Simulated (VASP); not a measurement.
Input of a VASP 6.6.1 run:

INCAR

```
PREC = Accurate
ENCUT = 600
EDIFF = 1E-6
ISMEAR = 0
SIGMA = 0.2
LREAL = F
LASPH = T
NELM = 120
ALGO = Normal
ISIF = 2
LWAVE = F
LCHARG = T
GGA = PE
LELF = T
LVHAR = T
NBANDS = 12
GGA_COMPAT = F
```

KPOINTS

```
regular mesh
0
Gamma
  7 7 7
```

Contents of POSCAR:

```
B2N
1.0
    0.0000000000      2.2848108792      2.2848108792
    2.2848108792      0.0000000000      2.2848108792
    2.2848108792      2.2848108792      0.0000000000
B N
2 1
Direct
    0.2500000000      0.2500000000      0.2500000000
    0.7500000000      0.7500000000      0.7500000000
    0.0000000000      0.0000000000      0.0000000000
```

Potentials or basis: VASP PAW PBE potentials, release 64 (B, N).

The run is started by

```sh
$ cat potpaw_PBE.64/B/POTCAR potpaw_PBE.64/N/POTCAR > POTCAR
$ mpirun -np 1 vasp_std > vasp.out
```

(1) Predict the pressure.

Answers

(1) -0.1 GPa.

Run time: the PBE single point behind this (3 atoms in its input) needed 16 s on one MPI rank of Intel Xeon 8259CL. The host was shared with other jobs, which can slow a run.
